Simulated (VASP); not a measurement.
Write the native input for VASP 6.6.1 that does the following.

```yaml
Task: single point
Functional: LDA
Potentials_or_basis: VASP PAW LDA potentials, release 64 (Sn_d, Au)
Cutoff: 500 eV
k_mesh: 15 × 15 × 12
Occupations: gaussian, width 0.1 eV
Spin: no spin polarisation
Dipole_correction: no
Further_INCAR_settings: ALGO = Normal; EDIFF = 1e-06; NBANDS = 33
```

The structure of SnAu lies in POSCAR:

```
SnAu
1.0
    4.2914889103      0.0000000000      0.0000000000
   -2.1457444552      3.7165384164      0.0000000000
    0.0000000000      0.0000000000      5.5049972909
Sn Au
2 2
Direct
    0.6666666667      0.3333333333      0.7500000000
    0.3333333333      0.6666666667      0.2500000000
    0.0000000000      0.0000000000      0.5000000000
    0.0000000000      0.0000000000      0.0000000000
```

The input as run:

INCAR

```
SYSTEM = SnAu
  PREC = Accurate
  ENCUT = 500
  EDIFF = 1E-6
  ISMEAR = 0
  SIGMA = 0.1
  LREAL = .False.
  LASPH = .True.
  NELM = 120
  ALGO = Normal
  ISIF = 2
  LWAVE = .False.
  LCHARG = .False.
  GGA = CA
  NBANDS = 33
  GGA_COMPAT = .False.
```

KPOINTS

```
Automatic mesh
0
Gamma
  15 15 12
  0 0 0
```

Potentials or basis: VASP PAW LDA potentials, release 64 (Sn_d, Au).

Command:

```console
$ cat potpaw_LDA.64/Sn_d/POTCAR potpaw_LDA.64/Au/POTCAR > POTCAR
$ mpirun -np 1 vasp_std > vasp.out
```

Results of the run:

The pressure is 0.2 GPa and the band gap on the k mesh is zero (bands 25 and 26 overlap by 4.93 eV).

Caveat: spin-orbit coupling is left out, which moves the levels of the heavy elements.

It took 5.8 min on 1 thread of Oxide Virtual Turin-like Processor, with other jobs on the host, peak memory 0.46 GiB.
